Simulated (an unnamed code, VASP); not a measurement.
# One calculation of InGaTe3, two programs

```
In Ga Te
1.0
     6.31441    0.00000    0.00000
    -3.15720    5.46844    0.00000
     0.00000    0.00000    5.53034
In Ga Te
1 1 3
Direct
  0.00000 0.00000 0.00000
  0.00000 0.00000 0.50000
  0.50000 0.00000 0.50000
  0.00000 0.50000 0.50000
  0.50000 0.50000 0.50000
```

Alike in both runs: task relaxation of cell and atoms; functional PBE; k mesh 6 × 6 × 8; occupations gaussian, width 0.1 eV; no spin polarisation.

|  | VASP | unnamed code |
| --- | --- | --- |
| version | VASP 6.6.1 | unnamed code |
| potentials or method | VASP PAW PBE potentials, release 64 (In_d, Ga_d, Te) | scalar-relativistic, plane waves, PAW |
| plane-wave cutoff (eV) | 600 | 420 |
| valence electrons in the cell | 44 | 74 |

```tsv
	VASP	unnamed code	unnamed code less VASP
gap on the k mesh at the Fermi level, each at its own relaxed structure (eV)	none	none	-
relaxed volume (Å³/atom)	38.37	38.41	+0.035
relaxed length of the cell vector where the two differ most in proportion (Å)	6.329	6.333	+0.0035
```

A gap of «none» marks a metal or a gap that the smearing closes. VASP's potentials hold 44 valence electrons a cell and the unnamed code's 74, so a difference there can come from the potentials and not from the codes.

Spin-orbit coupling is off throughout.

How long it took:

|  | VASP | unnamed code |
| --- | --- | --- |
| wall time | not given | 26 s |
| run on | 1 core | 1 thread |
| processor | Intel Xeon 6975P-C (Granite Rapids) | AMD EPYC 9R45 (Zen 5) |
| launch command | `mpirun -np 1 vasp_std > vasp.out` | `dft run input.yaml --threads 1 --pin off --max-ram 2560MiB --backend cpu --events-out ev --progress --plain --runs-dir out` |

Each time is that of a single run on a shared host, so it is rough. The unnamed code's time covers its whole relaxation, of 4 steps. The unnamed code was a development build.
